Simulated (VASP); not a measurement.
InSe: single point with LDA

Crystal: InSe.

```
In Se
1.0
     5.84015   -2.04175    0.10903
     5.84015    2.04175    0.10903
    -1.63801    0.00000    4.10592
In Se
2 2
Direct
  0.11514 0.11514 0.98114
  0.88486 0.88486 0.01886
  0.34747 0.34747 0.36733
  0.65253 0.65253 0.63267
```

```json
{
 "Program": "VASP 6.6.1",
 "Task": "single point",
 "Functional": "LDA",
 "Potentials or basis": "VASP PAW LDA potentials, release 64 (In_d, Se)",
 "Cutoff": "520 eV",
 "k mesh": "8 × 8 × 6",
 "Occupations": "gaussian, width 0.02 eV",
 "Spin": "no spin polarisation",
 "Dipole correction": "no",
 "Further INCAR settings": "ALGO = Normal; EDIFF = 1e-06; NBANDS = 27"
}
```

```
Pressure               : 0.2 GPa
Largest force          : 0.022 eV/Å
Band gap on the k mesh : 0.50 eV (least direct gap 0.98 eV)
```

Forces on the atoms (eV/Å):
```
In  -0.017  0.000  0.005
In   0.017  0.000 -0.005
Se   0.000  0.000  0.022
Se   0.000  0.000 -0.022
```

Levels at points of the mesh, in eV from the valence-band top:
| k point | band 17 | band 18 | band 19 | band 20 | band 21 | band 22 |
| --- | --- | --- | --- | --- | --- | --- |
| (0.00, 0.00, 0.00) | -2.60 | -2.05 | -1.75 | 2.54 | 3.37 | 3.94 |
| (0.50, 0.00, 0.00) | -1.72 | -1.70 | -1.08 | 1.45 | 2.48 | 3.03 |
| (0.50, 0.50, 0.00) | -1.35 | -1.06 | -0.59 | 0.87 | 2.37 | 2.64 |
| (0.00, 0.00, 0.50) | -1.96 | -1.37 | -0.28 | 0.70 | 2.39 | 3.13 |
| (0.50, 0.00, 0.50) | -3.01 | -2.72 | -2.19 | 1.93 | 2.99 | 4.26 |
| (0.50, 0.50, 0.50) | -1.72 | -1.46 | -0.39 | 1.82 | 2.88 | 3.02 |

Wall time 5.8 min on 1 thread of Intel(R) Xeon(R) Platinum 8488C (Sapphire Rapids), with other jobs on the host, peak memory 0.4 GiB.

Caveat: spin-orbit coupling is left out, which moves the levels of the heavy elements. A k mesh can miss the band edges.
